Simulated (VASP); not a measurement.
Here is a VASP 6.6.1 calculation.

The input INCAR:

```
SYSTEM = HfSiO4
PREC = Accurate ; ENCUT = 600
EDIFF = 1E-6 ; ISMEAR = -1
SIGMA = 0.01 ; LREAL = .False.
LASPH = .True. ; NELM = 120
ALGO = Normal ; ISIF = 2
LWAVE = .False. ; LCHARG = .False.
NBANDS = 94 ; GGA_COMPAT = .False.
```

Contents of KPOINTS:

```
Automatic mesh
0
Gamma
  1 1 1
  0.25 0.25 0.25
```

POSCAR

```
HfSiO4
1.0
    6.6465279200      0.0000000000      0.0000000000
    0.0000000000      6.6465279200      0.0000000000
    0.0000000000      0.0000000000      6.0147349600
Hf Si O
4 4 16
Direct
   -0.0005291118      0.0005291118      0.0000000000
    0.4994708882      0.5005291118      0.5000000000
    0.0005291118      0.4994708882      0.2500000000
    0.5005291118     -0.0005291118      0.7500000000
   -0.0004019702      0.5004019702      0.7500000000
    0.4995980298      0.0004019702      0.2500000000
    0.0004019702     -0.0004019702      0.5000000000
    0.5004019702      0.4995980298      0.0000000000
    0.0007124003      0.8156834396      0.3185036426
    0.5007124003      0.3156834396      0.8185036426
    0.1839640676      0.5006454359      0.5691485930
    0.6839640676      0.0006454359      0.0691485930
    0.3156834396      0.0007124003      0.0685036426
    0.8156834396      0.5007124003      0.5685036426
    0.0006454359      0.1839640676      0.3191485930
    0.5006454359      0.6839640676      0.8191485930
    0.3160359324      0.4993545641      0.1808514070
    0.8160359324     -0.0006454359      0.6808514070
   -0.0007124003      0.6843165604      0.9314963574
    0.4992875997      0.1843165604      0.4314963574
   -0.0006454359      0.3160359324      0.9308514070
    0.4993545641      0.8160359324      0.4308514070
    0.1843165604     -0.0007124003      0.6814963574
    0.6843165604      0.4992875997      0.1814963574
```

Potentials or basis: VASP PAW LDA potentials, release 64 (Hf_pv, Si, O).

Launch:

```console
$ cat potpaw_LDA.64/Hf_pv/POTCAR potpaw_LDA.64/Si/POTCAR potpaw_LDA.64/O/POTCAR > POTCAR
$ mpirun -np 1 vasp_std > vasp.out
```

**Question.** Predict the pressure.

**Answer.** -13.0 GPa.

**Question.** What does it give for the band gap on the k mesh?

**Answer.** 5.43 eV.

**Question.** Estimate the largest force.

**Answer.** 0.247 eV/Å.

Forces on the atoms (eV/Å):
```
Hf   0.068 -0.068  0.000
Hf   0.068 -0.068  0.000
Hf  -0.068  0.068  0.000
Hf  -0.068  0.068  0.000
Si  -0.035  0.035  0.000
Si  -0.035  0.035  0.000
Si   0.035 -0.035  0.000
Si   0.035 -0.035  0.000
O   -0.019 -0.030 -0.213
O   -0.019 -0.030 -0.213
O    0.066 -0.017 -0.238
O    0.066 -0.017 -0.238
O   -0.030 -0.019 -0.213
O   -0.030 -0.019 -0.213
O   -0.017  0.066 -0.238
O   -0.017  0.066 -0.238
O   -0.066  0.017  0.238
O   -0.066  0.017  0.238
O    0.019  0.030  0.213
O    0.019  0.030  0.213
O    0.017 -0.066  0.238
O    0.017 -0.066  0.238
O    0.030  0.019  0.213
O    0.030  0.019  0.213
```

Caveat: the cell stands under tension; spin-orbit coupling is left out, which moves the levels of the heavy elements; a shifted mesh leaves out Γ, where band edges can lie. A k mesh can miss the band edges.

Run time: the LDA single point behind this (24 atoms in its input) needed 3.1 min of wall time on one MPI rank of Intel Xeon 8481C. The host was shared, so the time is rough.
